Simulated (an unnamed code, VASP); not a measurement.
## TiNi in VASP and in the unnamed code

```
Ti Ni
1.0
     2.98879    0.00000    0.00000
     0.00000    2.98879    0.00000
     0.00000    0.00000    2.98879
Ti Ni
1 1
Direct
  0.50000 0.50000 0.50000
  0.00000 0.00000 0.00000
```

Alike in both runs: functional r2SCAN; k mesh 14 × 14 × 14; occupations gaussian, width 0.1 eV; collinear spin.

The unnamed code relaxed the structure, and its values are those at the end. VASP's run is a single point on that final structure, the one shown.

|  | VASP | unnamed code |
| --- | --- | --- |
| version | VASP 6.6.1 | unnamed code |
| potentials or method | VASP PAW PBE potentials, release 64 (Ti_sv, Ni), cutoff 520 eV | scalar-relativistic, plane waves, PAW |
| valence electrons in the cell | 22 | 30 |

|  | VASP | unnamed code | unnamed code less VASP |
| --- | --- | --- | --- |
| gap on the k mesh at the Fermi level (eV) | none | none | - |
| pressure (GPa) | 0.5 | 0.0 | -0.54 |
| net moment per atom (μB) | 0.00 | 0.00 | 0.000 |

VASP's potentials were made for PBE, not for r2SCAN. A gap of «none» marks a metal or a gap that the smearing closes. With one functional, cell and mesh, what is left measures potentials, basis and numerics. VASP's potentials hold 22 valence electrons a cell and the unnamed code's 30, so a difference there can come from the potentials and not from the codes. The unnamed code's warnings: seeded moment not kept.

Time and hardware:

|  | VASP | unnamed code |
| --- | --- | --- |
| wall time | not given | 122 s |
| run on | 1 core | 1 thread |
| processor | Intel Xeon 6975P-C (Granite Rapids) | Arm Neoverse V2 |
| launch command | `mpirun -np 1 vasp_std > vasp.out` | `dft run input.yaml --threads 1 --pin off --max-ram 2560MiB --backend cpu --events-out ev --progress --plain --runs-dir out` |

Each run was timed once on a shared host, so it is rough. The unnamed code's time covers its whole relaxation, of 4 steps. The unnamed code was a development build.
